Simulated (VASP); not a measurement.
# SnC30 (a cell with a defect) in VASP: notebook

The runs below take SnC30 (a cell with a defect) through single point, with PBE.

Program: VASP 6.6.1. These are calculated values, not measurements. Logs are shortened: lines on timing, memory, paths and dates and some standing lists are left out, and cuts for length are marked.

## 1. The cell of the first run

The cell holds a defect, 31 atoms: a = 6.186 Å, b = 6.186 Å, c = 6.186 Å, α = 109.47°, β = 109.47°, γ = 109.47°.

## 2. Single point, PBE, collinear spin

The input, INCAR:

```
SYSTEM = SnC30
PREC = Accurate ; ENCUT = 520
EDIFF = 1E-6 ; ISMEAR = 0
SIGMA = 0.01 ; LREAL = Auto
LASPH = .TRUE. ; NELM = 200
ALGO = Normal ; ISIF = 2
LWAVE = .FALSE. ; LCHARG = .FALSE.
ISPIN = 2 ; MAGMOM = 0.01 0.01 0.03 0.03 0.04 0.02 0.02 0.16 0.03 0.03 0.15 0.04 0 0.04 0.23 0 0.04 0.23 0.04 0.03 0.16 0.15 0.03 0.02 0.04 0.02 0.01 0.01 0.03 0.03 0.07
LORBIT = 11 ; NUPDOWN = 3.0
GGA = PE ; NELECT = 133.0
NBANDS = 92 ; GGA_COMPAT = .FALSE.
```

The input, KPOINTS:

```
Automatic mesh
0
Gamma
  1 1 1
  0.25 0.25 0.25
```

The input, POSCAR:

```
SnC30
1.0
   -3.5716218700      3.5716218700      3.5716218700
    3.5716218700     -3.5716218700      3.5716218700
    3.5716218700      3.5716218700     -3.5716218700
C Sn
30 1
Direct
    0.0058759917      0.0043869084      0.0043803925
    0.0059635810      0.2549045289      0.7540210405
    0.0031147902      0.5014427273      0.5058342643
    0.0032297639      0.7562183370      0.2509750352
    0.2585852150      0.0054126145      0.7549840373
    0.2540666176      0.2496939367      0.5069383071
    0.2541060948      0.7573657322     -0.0007322801
    0.5055670885      0.0306080727      0.5004482155
    0.5072235885      0.2526724905      0.2516076153
    0.5072631327      0.5020944423      0.0021427003
    0.5053807311      0.7508190683      0.7798911336
    0.7572789862      0.0063377732      0.2553306241
    0.7536577547      0.2523686763      0.0019438917
    0.7572460103      0.5058249398      0.7558759229
    0.7900462678      0.7559511013      0.5053891137
    0.0070625838      0.0060844573      0.7556418504
    0.0034440345      0.2521284709      0.5022622064
   -0.0293338905      0.5024952941      0.2521911769
    0.0034757389      0.7526370355      0.0017111858
    0.2535148099      0.0058128091      0.5059842404
    0.2551622444      0.2278630194      0.2571364393
    0.2553538939      0.5076383587     -0.0222952072
    0.2534743292      0.7563698214      0.7554635380
    0.5066579270      0.0087849810      0.2506550951
    0.5021552598      0.2530661263      0.0026210190
    0.5066311727      0.5011079007      0.7583373384
    0.7547431966      0.0035450695      0.0035678400
    0.7548413656      0.2540730666      0.7531960646
    0.7574987514      0.5022440095      0.5066007286
    0.7576077789      0.7570089616      0.2517612965
    0.3803546019      0.6292275877      0.3787801823
```

Potentials or basis: VASP PAW PBE potentials, release 64 (C, Sn_d).

Command:

```console
cat potpaw_PBE.64/C/POTCAR potpaw_PBE.64/Sn_d/POTCAR > POTCAR
mpirun -np 1 vasp_std > vasp.out
```

OUTCAR:

```text
SYSTEM = SnC30
   PREC = Accurate
   ENCUT = 520
   EDIFF = 1E-6
   ISMEAR = 0
   LREAL = Auto
   LASPH = .TRUE.
   NELM = 200
   ISIF = 2
   ISPIN = 2
   LORBIT = 11
   NUPDOWN = 3.0
   GGA = PE
   NELECT = 133.0

 ion  position               nearest neighbor table
   1  0.006  0.004  0.004-  21 1.50  16 1.54  19 1.55  27 1.55
   2  0.006  0.255  0.754-  22 1.51  16 1.54  17 1.55  28 1.55
   3  0.003  0.501  0.506-  18 1.52  29 1.52  17 1.54  23 1.56  31 2.66
   4  0.003  0.756  0.251-  18 1.52  30 1.52  19 1.54  20 1.56  31 2.66
   5  0.259  0.005  0.755-  25 1.52  20 1.53  23 1.53  16 1.56
   6  0.254  0.250  0.507-  20 1.51  21 1.51  17 1.55  26 1.56  31 2.68
   7  0.254  0.757  0.999-  23 1.50  22 1.51  19 1.55  24 1.56  31 2.68
   8  0.506  0.031  0.500-  28 1.50  24 1.51  20 1.53  31 2.10
   9  0.507  0.253  0.252-  24 1.51  21 1.53  25 1.53  29 1.56  31 2.66
  10  0.507  0.502  0.002-  26 1.50  22 1.53  25 1.53  30 1.56  31 2.66
  11  0.505  0.751  0.780-  27 1.51  26 1.51  23 1.53  31 2.10
  12  0.757  0.006  0.255-  17 1.52  30 1.54  24 1.55  27 1.55
  13  0.754  0.252  0.002-  18 1.49  28 1.54  27 1.54  25 1.56
  14  0.757  0.506  0.756-  19 1.52  29 1.54  26 1.55  28 1.55
  15  0.790  0.756  0.505-  16 1.49  30 1.52  29 1.52  31 2.14
  16  0.007  0.006  0.756-  15 1.49   1 1.54   2 1.54   5 1.56
  17  0.003  0.252  0.502-  12 1.52   3 1.54   6 1.55   2 1.55
  18  0.971  0.502  0.252-  13 1.49   3 1.52   4 1.52  31 2.14
  19  0.003  0.753  0.002-  14 1.52   4 1.54   7 1.55   1 1.55
  20  0.254  0.006  0.506-   6 1.51   8 1.53   5 1.53   4 1.56  31 2.66
  21  0.255  0.228  0.257-   1 1.50   6 1.51   9 1.53  31 2.10
  22  0.255  0.508  0.978-   2 1.51   7 1.51  10 1.53  31 2.10
  23  0.253  0.756  0.755-   7 1.50  11 1.53   5 1.53   3 1.56  31 2.66
  24  0.507  0.009  0.251-   9 1.51   8 1.51  12 1.55   7 1.56  31 2.68
  25  0.502  0.253  0.003-   5 1.52   9 1.53  10 1.53  13 1.56
  26  0.507  0.501  0.758-  10 1.50  11 1.51  14 1.55   6 1.56  31 2.68
  27  0.755  0.004  0.004-  11 1.51  13 1.54  12 1.55   1 1.55
  28  0.755  0.254  0.753-   8 1.50  13 1.54  14 1.55   2 1.55
  29  0.757  0.502  0.507-  15 1.52   3 1.52  14 1.54   9 1.56  31 2.66
  30  0.758  0.757  0.252-  15 1.52   4 1.52  12 1.54  10 1.56  31 2.66
  31  0.380  0.629  0.379-  22 2.10  11 2.10  21 2.10   8 2.10  18 2.14  15 2.14   9 2.66  20 2.66
                            10 2.66  23 2.66   4 2.66  29 2.66  30 2.66   3 2.66   7 2.68  26 2.68

  LATTYP: Found a body centered cubic cell.
 ALAT       =     7.1432437400

  Lattice vectors:

 A1 = (  -3.5716218700,   3.5716218700,   3.5716218700)
 A2 = (   3.5716218700,  -3.5716218700,   3.5716218700)
 A3 = (   3.5716218700,   3.5716218700,  -3.5716218700)

Analysis of symmetry for initial positions (statically):
=====================================================================
 Subroutine PRICEL returns:
 Original cell was already a primitive cell.

 Routine SETGRP: Setting up the symmetry group for a
 body centered cubic supercell.

 Subroutine GETGRP returns: Found  1 space group operations
[... 218 lines left out ...]
 fundamental gap:     -1.1646871302
 Fermi energy:        11.4317562677

 spin component 1

 k-point     1 :       0.2500    0.2500    0.2500
  band No.  band energies     occupation
      1     -11.1441      1.00000
      2     -11.0577      1.00000
      3     -10.7637      1.00000
      4     -10.7331      1.00000
      5     -10.5587      1.00000
      6      -9.6737      1.00000
[... 70 lines left out ...]
     77      16.6557      0.00000
     78      17.0762      0.00000
 Fermi energy:        10.0340531056

 spin component 2

 k-point     1 :       0.2500    0.2500    0.2500
  band No.  band energies     occupation
      1     -11.0034      1.00000
      2     -10.9646      1.00000
      3     -10.7101      1.00000
      4     -10.6917      1.00000
      5     -10.5406      1.00000
      6      -9.5336      1.00000
[... 70 lines left out ...]
     77      16.8479      0.00000
     78      17.2505      0.00000
 [bands above 78 left out]

------------------------ aborting loop because EDIFF is reached ----------------------------------------

  FORCE on cell =-STRESS in cart. coord.  units (eV):
  Direction    XX          YY          ZZ          XY          YZ          ZX
  --------------------------------------------------------------------------------------
  -------------------------------------------------------------------------------------
  Total        7.8177594     18.2904382     18.6848569     -8.3333730    -11.6085792     -8.4664847
  in kB       68.7284373    160.7971258    164.2645875    -73.2613621   -102.0547540    -74.4315900
  external PRESSURE =     131.2633835 kB  Pullay stress =       0.0000000 kB

 VOLUME and BASIS-vectors are now :
 -----------------------------------------------------------------------------
  energy-cutoff  :      520.00
  volume of cell :      182.25
      direct lattice vectors                 reciprocal lattice vectors
    -3.571621870  3.571621870  3.571621870     0.000000000  0.139992423  0.139992423
     3.571621870 -3.571621870  3.571621870     0.139992423  0.000000000  0.139992423
     3.571621870  3.571621870 -3.571621870     0.139992423  0.139992423  0.000000000

 POSITION                                       TOTAL-FORCE (eV/Angst)
 -----------------------------------------------------------------------------------
      0.01033      0.02096      0.02101         0.005093     -0.009855     -0.004074
      3.58220      1.80396     -1.76136         0.007174     -0.001686     -0.012667
      3.58649      0.02681     -0.00456         0.009774      0.010646     -0.013170
      3.58578     -1.79300      1.81607         0.010230     -0.013431      0.007253
      1.79228      3.60075     -1.75362         0.006773     -0.005929     -0.006760
      1.79497      1.82621     -0.01135         0.021741     -0.001918     -0.008356
[... 23 lines left out ...]
      0.89706      0.90133      4.51044        -0.006500     -0.009089      0.009114
      2.24174      0.46398      2.25299         0.003726     -0.000758     -0.002033
 -----------------------------------------------------------------------------------
    total drift:                                0.082063      0.110039      0.119980

  FREE ENERGIE OF THE ION-ELECTRON SYSTEM (eV)
  ---------------------------------------------------
  free  energy   TOTEN  =      -274.9057192965 eV

  energy  without entropy=     -274.9057192965  energy(sigma->0) =     -274.90571930

 total charge

# of ion       s       p       d       tot
------------------------------------------
    1        0.823   1.741   0.000   2.564
    2        0.823   1.741   0.000   2.564
    3        0.831   1.753   0.000   2.584
    4        0.831   1.752   0.000   2.583
    5        0.828   1.752   0.000   2.580
    6        0.832   1.761   0.000   2.593
[... 23 lines left out ...]
   30        0.831   1.753   0.000   2.584
   31        1.119   1.539  10.342  13.000
--------------------------------------------------
tot         26.026  54.150  10.342  90.519

 magnetization (x)

# of ion       s       p       d       tot
------------------------------------------
    1       -0.000   0.011   0.000   0.010
    2       -0.000   0.011   0.000   0.011
    3        0.002   0.033   0.000   0.035
    4        0.002   0.033   0.000   0.035
    5        0.004   0.043   0.000   0.047
    6        0.001   0.024   0.000   0.025
[... 23 lines left out ...]
   30        0.002   0.033   0.000   0.035
   31       -0.021   0.092   0.176   0.247
--------------------------------------------------
tot          0.100   1.932   0.176   2.208
```

stdout:

```text
POSCAR found type information on POSCAR C Sn
 POSCAR found :  2 types and      31 ions
 scaLAPACK will be used
 LDA part: xc-table for (Slater+PW92), standard interpolation
 POSCAR, INCAR and KPOINTS ok, starting setup
 FFT: planning ... GRIDC
 FFT: planning ... GRID_SOFT
 FFT: planning ... GRID
 WAVECAR not read
 entering main loop
 the old and the new charge density differ
 old charge density:   134.00000 new  133.00000
    0.230E+01
```

Run time: 2.6 min. Hardware: 1 thread of Intel Xeon 8481C, shared host; peak memory 0.4 GiB.

Results:

| Quantity | Value |
| --- | --- |
| Free energy | -274.9057 eV |
| Largest force | 0.038 eV/Å |
| Net moment | 3.00 μB per cell |
| Site moments | C +0.01, +0.04, +0.05, +0.03, +0.18, +0.00, +0.28 (each value once); Sn +0.25 μB |
| Valence electrons inside the program's atomic spheres | C 2.56, 2.58, 2.59, 2.60, 2.57 (each value once); Sn 13.00 |

Forces on the atoms (eV/Å):
```
C    0.005 -0.010 -0.004
C    0.007 -0.002 -0.013
C    0.010  0.011 -0.013
C    0.010 -0.013  0.007
C    0.007 -0.006 -0.007
C    0.022 -0.002 -0.008
C    0.029 -0.010 -0.008
C    0.001 -0.001 -0.020
C   -0.001  0.003  0.007
C    0.000  0.011  0.004
C    0.004 -0.016 -0.003
C    0.002 -0.004 -0.008
C   -0.008 -0.005 -0.005
C   -0.001 -0.005 -0.006
C    0.015 -0.022 -0.027
C    0.003  0.007  0.010
C   -0.002  0.009  0.010
C   -0.007  0.018  0.023
C   -0.003  0.009  0.011
C   -0.005  0.001 -0.003
C   -0.004 -0.004  0.010
C   -0.004  0.008 -0.003
C   -0.007 -0.009  0.001
C   -0.021 -0.002  0.003
C   -0.009  0.007  0.009
C   -0.026  0.002  0.002
C   -0.005  0.011  0.023
C   -0.001  0.019  0.009
C   -0.005  0.005 -0.008
C   -0.006 -0.009  0.009
Sn   0.004 -0.001 -0.002
```

Caveat: the k points lie up to 1.24 Å⁻¹ apart, too coarse for converged energies, forces and pressures; the cell carries a net charge on a neutralising background, which shifts energy and pressure; the cell is charged against a uniform background, so pressure and absolute levels hang on convention; the moment is held away from its start; spin-orbit coupling is left out, which moves the levels of the heavy elements; the total moment is fixed, so each spin has its own Fermi level and the state may be an excited one.

## 3. Single point, PBE, collinear spin

The input, INCAR:

```
PREC = Accurate
ENCUT = 520
EDIFF = 1E-6
ISMEAR = -1
SIGMA = 0.01
LREAL = Auto
LASPH = True
NELM = 200
ALGO = Normal
ISIF = 2
LWAVE = False
LCHARG = False
ISPIN = 2
MAGMOM = 0 0 0.01 0.01 0.01 0.01 0.01 0.07 0.01 0.01 0.07 0.01 0 0.01 0.07 0 0.01 0.07 0.01 0.01 0.07 0.07 0.01 0.01 0.01 0.01 0 0 0.01 0.01 0.02
LORBIT = 11
NUPDOWN = 1.0
GGA = PE
NELECT = 133.0
NBANDS = 92
GGA_COMPAT = False
```

KPOINTS is that of step 2.

The input, POSCAR:

```
SnC30
1.0
   -3.5716218700      3.5716218700      3.5716218700
    3.5716218700     -3.5716218700      3.5716218700
    3.5716218700      3.5716218700     -3.5716218700
C Sn
30 1
Direct
    0.0049784062      0.0055779587      0.0041938799
    0.0049838211      0.2554649753      0.7543010099
    0.0026024745      0.5036933385      0.5059100631
    0.0026372770      0.7571859868      0.2524275484
    0.2575508030      0.0072151566      0.7559381395
    0.2532219730      0.2531359980      0.5058948672
    0.2532103394      0.7571714740      0.0018668978
    0.5037841803      0.0328324937      0.5030173087
    0.5066837047      0.2531369225      0.2524431581
    0.5066882701      0.5036999137      0.0018333927
    0.5037543591      0.7542771480      0.7815299783
    0.7567147188      0.0072153830      0.2567818175
    0.7550964891      0.2554827696      0.0042143718
    0.7567263045      0.5080798458      0.7559492568
    0.7822783916      0.7542506667      0.5029645694
    0.0047955588      0.0053961586      0.7541134845
    0.0031666383      0.2536619947      0.5015434724
   -0.0223850455      0.5066307543      0.2553698030
    0.0031794434      0.7528203273      0.0024015907
    0.2532100055      0.0077558115      0.5059020472
    0.2561179955      0.2280632799      0.2553261279
    0.2561356805      0.5066003641     -0.0231959068
    0.2531964557      0.7571773189      0.7564754647
    0.5066710866      0.0077361998      0.2524388456
    0.5023315072      0.2536691183      0.0023949153
    0.5066840485      0.5037148105      0.7564906051
    0.7548967497      0.0054081901      0.0040297494
    0.7549198009      0.2553052297      0.7541461521
    0.7572805913      0.5037036266      0.5059159997
    0.7572525434      0.7571815034      0.2524154819
    0.3799460558      0.6304364128      0.3791670168
```

Potentials or basis: VASP PAW PBE potentials, release 64 (C, Sn_d).

Command:

```console
cat potpaw_PBE.64/C/POTCAR potpaw_PBE.64/Sn_d/POTCAR > POTCAR
mpirun -np 1 vasp_std > vasp.out
```

Run time: 2.6 min. Hardware: 1 thread of Intel Xeon 8481C, shared host; peak memory 0.4 GiB.

The run converged. Its results:

| Quantity | Value |
| --- | --- |
| Free energy | -276.2777 eV |
| Largest force | 0.029 eV/Å |
| Net moment | 1.00 μB per cell |
| Site moments | C +0.00, +0.01, +0.08 (each value once); Sn +0.07 μB |
| Valence electrons inside the program's atomic spheres | C 2.56, 2.59, 2.57, 2.60 (each value once); Sn 13.04 |

Forces on the atoms (eV/Å):
```
C   -0.001 -0.006 -0.001
C    0.000  0.001 -0.005
C    0.002  0.020 -0.001
C    0.008 -0.009  0.015
C   -0.002 -0.005 -0.002
C    0.018  0.003 -0.007
C    0.013 -0.012  0.008
C   -0.017  0.017 -0.018
C   -0.012  0.007  0.015
C   -0.007  0.019  0.007
C   -0.015 -0.015  0.015
C   -0.003 -0.007 -0.002
C   -0.007  0.002  0.000
C   -0.005 -0.003 -0.007
C    0.016 -0.011 -0.012
C    0.012  0.007  0.003
C    0.005  0.004  0.004
C   -0.015  0.003  0.008
C    0.006  0.002  0.005
C    0.001 -0.002 -0.012
C    0.013 -0.017  0.009
C    0.010  0.006 -0.017
C    0.003 -0.010 -0.007
C   -0.013 -0.005  0.002
C    0.004  0.005  0.008
C   -0.014  0.000  0.000
C    0.001  0.008  0.012
C    0.004  0.012  0.008
C    0.000 -0.001 -0.020
C   -0.005 -0.012 -0.002
Sn   0.000 -0.002 -0.005
```

Caveat: the k points lie up to 1.24 Å⁻¹ apart, too coarse for converged energies, forces and pressures; the cell carries a net charge on a neutralising background, which shifts energy and pressure; the cell is charged against a uniform background, so pressure and absolute levels hang on convention; spin-orbit coupling is left out, which moves the levels of the heavy elements; the total moment is fixed, so each spin has its own Fermi level and the state may be an excited one.

## 4. Single point, PBE

The input, INCAR:

```
SYSTEM = SnC30
PREC     = Accurate       ! precision mode
ENCUT    = 520            ! plane-wave cutoff, eV
EDIFF    = 1E-6           ! SCF threshold, eV
ISMEAR   = -1             ! smearing method
SIGMA    = 0.01           ! smearing width, eV
LREAL    = Auto         
LASPH    = .True.         ! aspherical terms in the spheres
NELM     = 120            ! most SCF steps
ALGO     = Normal         ! electronic algorithm
ISIF     = 2              ! what is computed and relaxed
LWAVE    = .False.        ! write WAVECAR
LCHARG   = .True.         ! write CHGCAR
GGA      = PE             ! functional
LELF     = .True.         ! ELF
LVHAR    = .True.       
NBANDS   = 88             ! bands
NELECT   = 136.0        
GGA_COMPAT= .False.
```

The input, KPOINTS:

```
regular mesh
0
Gamma
  1 1 1
  0 0 0
```

The input, POSCAR:

```
SnC30
1.0
   -3.5716218665      3.5716218665      3.5716218665
    3.5716218665     -3.5716218665      3.5716218665
    3.5716218665      3.5716218665     -3.5716218665
C Sn
30 1
Direct
    0.0037813510      0.0028868679      0.0051453718
    0.0037473943      0.2547339745      0.7532319894
   -0.0030253516      0.5009811829      0.5058463399
   -0.0030271199      0.7554667018      0.2513768526
    0.2542824728      0.0055112501      0.7559221247
    0.2500242137      0.2479339850      0.5058661569
    0.2499871721      0.7554504719     -0.0016863419
    0.4988419942      0.0279895221      0.5002155852
    0.5045085120      0.2479485317      0.2514154635
    0.5044729690      0.5009566832     -0.0016722902
    0.4988792607      0.7498317625      0.7784108758
    0.7545671297      0.0055166579      0.2556402383
    0.7519016700      0.2547343245      0.0051144177
    0.7545656524      0.5053065819      0.7559381851
    0.7770307495      0.7497867009      0.5001783545
    0.0035875367      0.0026864668      0.7530769418
    0.0009338652      0.2518850005      0.5025246707
   -0.0215201869      0.5076267514      0.2580089733
    0.0009363985      0.7521904632      0.0022952474
    0.2509715806      0.0094861868      0.5068307625
    0.2566902063      0.2294525690      0.2580403931
    0.2566089061      0.5076074460     -0.0201756856
    0.2509757568      0.7564181820      0.7598646329
    0.5054959700      0.0094902351      0.2523384919
    0.5011998750      0.2519040240      0.0023064353
    0.5054495153      0.5019487321      0.7598989970
    0.7517417190      0.0027270709      0.0049852806
    0.7517081217      0.2545752474      0.7530660936
    0.7585252044      0.5019407598      0.5068133249
    0.7585088759      0.7564031437      0.2523299401
    0.3778146377      0.6287590207      0.3791722246
```

Command:

```console
cat potpaw_PBE.64/C/POTCAR potpaw_PBE.64/Sn_d/POTCAR > POTCAR
mpirun -np 1 vasp_gam > vasp.out
```

Wall time 66 s (1 thread of Intel Xeon (Emerald Rapids), shared host); peak memory 0.3 GiB.

It converged, with:

```
Free energy   : -237.1271 eV
Largest force : 0.629 eV/Å
```

Forces on the atoms (eV/Å):
```
C    0.202 -0.031  0.197
C    0.202  0.199 -0.030
C   -0.195  0.457  0.165
C   -0.195  0.164  0.456
C   -0.488  0.278  0.282
C    0.457 -0.197  0.168
C    0.458  0.166 -0.186
C   -0.232  0.002 -0.231
C    0.156 -0.191  0.463
C    0.166  0.460 -0.190
C   -0.232 -0.235  0.000
C    0.280  0.276 -0.491
C   -0.023  0.195  0.196
C    0.272 -0.489  0.273
C    0.007 -0.229 -0.231
C    0.034 -0.196 -0.196
C   -0.273 -0.274  0.489
C   -0.010  0.230  0.229
C   -0.276  0.491 -0.277
C   -0.173  0.195 -0.456
C    0.232 -0.015  0.226
C    0.227  0.232 -0.008
C   -0.167 -0.456  0.193
C   -0.450  0.192 -0.178
C    0.487 -0.277 -0.281
C   -0.458 -0.169  0.197
C   -0.204 -0.193  0.034
C   -0.195  0.038 -0.194
C    0.199 -0.168 -0.456
C    0.195 -0.455 -0.165
Sn  -0.001 -0.002  0.004
```

Levels at points of the mesh, in eV from the Fermi level:
```csv
k point,band 66,band 67,band 68,band 69,band 70,band 71
"(0.00, 0.00, 0.00)",-3.08,-0.28,-0.28,1.82,1.82,2.12
```

Caveat: the k points lie up to 1.24 Å⁻¹ apart, too coarse for converged energies, forces and pressures; the cell carries a net charge on a neutralising background, which shifts energy and pressure; the cell is charged against a uniform background, so pressure and absolute levels hang on convention; spin-orbit coupling is left out, which moves the levels of the heavy elements.

(Part 1 of 2 ends here.)
